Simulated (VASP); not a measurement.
Here is a VASP 6.6.1 calculation.

The input INCAR:

```
SYSTEM = BaZn
PREC     = Accurate       ! precision mode
ENCUT    = 500            ! plane-wave cutoff, eV
EDIFF    = 1E-7           ! SCF threshold, eV
ISMEAR   = 0              ! smearing method
SIGMA    = 0.1            ! smearing width, eV
LREAL    = .False.        ! projectors in reciprocal space
LASPH    = .True.         ! aspherical terms in the spheres
NELM     = 120            ! most SCF steps
ALGO     = Normal         ! electronic algorithm
ISIF     = 3              ! what is computed and relaxed
LWAVE    = .False.        ! write WAVECAR
LCHARG   = .False.        ! write CHGCAR
GGA      = B5             ! functional
ALDAX    = 1.0          
AGGAX    = 1.0          
AGGAC    = 1.0          
ALDAC    = 0.0          
IVDW     = 12             ! dispersion correction
VDW_S6   = 1.0          
VDW_S8   = 2.6996       
VDW_A1   = 0.4298       
VDW_A2   = 4.2359       
IBRION   = 2              ! ionic algorithm
NSW      = 50             ! ionic steps
EDIFFG   = -0.01          ! ionic threshold
GGA_COMPAT= .False.      
NELMIN   = 4
```

Contents of KPOINTS:

```
Automatic mesh
0
Gamma
  8 8 8
  0 0 0
```

File POSCAR:

```
BaZn
1.0
    4.0785133400      0.0000000000      0.0000000000
    0.0000000000      4.0785133400      0.0000000000
    0.0000000000      0.0000000000      4.0785133400
Ba Zn
1 1
Direct
    0.0000000000      0.0000000000      0.0000000000
    0.5000000000      0.5000000000      0.5000000000
```

Potentials or basis: VASP PAW PBE potentials, release 64 (Ba_sv, Zn).

The run is started by

```bash
$ cat potpaw_PBE.64/Ba_sv/POTCAR potpaw_PBE.64/Zn/POTCAR > POTCAR
$ mpirun -np 1 vasp_std > vasp.out
```

**Question.** What does it give for the relaxed volume?

**Answer.** 32.87 Å³/atom.

**Question.** Predict the space group after relaxing (to 0.1 Å).

**Answer.** Pm-3m (No. 221).

**Question.** Estimate the relaxed cell.

**Answer.** a = 4.036 Å, b = 4.036 Å, c = 4.036 Å, α = 90.00°, β = 90.00°, γ = 90.00°.

Step by step:
| step | energy change (eV) | largest force (eV/Å) | pressure (GPa) | volume (Å³) |
| --- | --- | --- | --- | --- |
| 1 | 0.0000 | 0.0000 | -0.68 | 67.84 |
| 2 | -0.0040 | 0.0000 | -0.24 | 66.43 |
| 3 | -0.0044 | 0.0000 | 0.06 | 65.56 |
| 4 | -0.0044 | 0.0000 | 0.00 | 65.74 |

Caveat: the PAW data sets were made with another functional, which shifts forces and pressure a little.

Run time: the BLYP+D3(BJ) cell relaxation behind this (2 atoms in its input) took 2.3 min of wall time on one MPI rank of Intel Xeon 8481C. The host was shared with other jobs, which can slow a run.
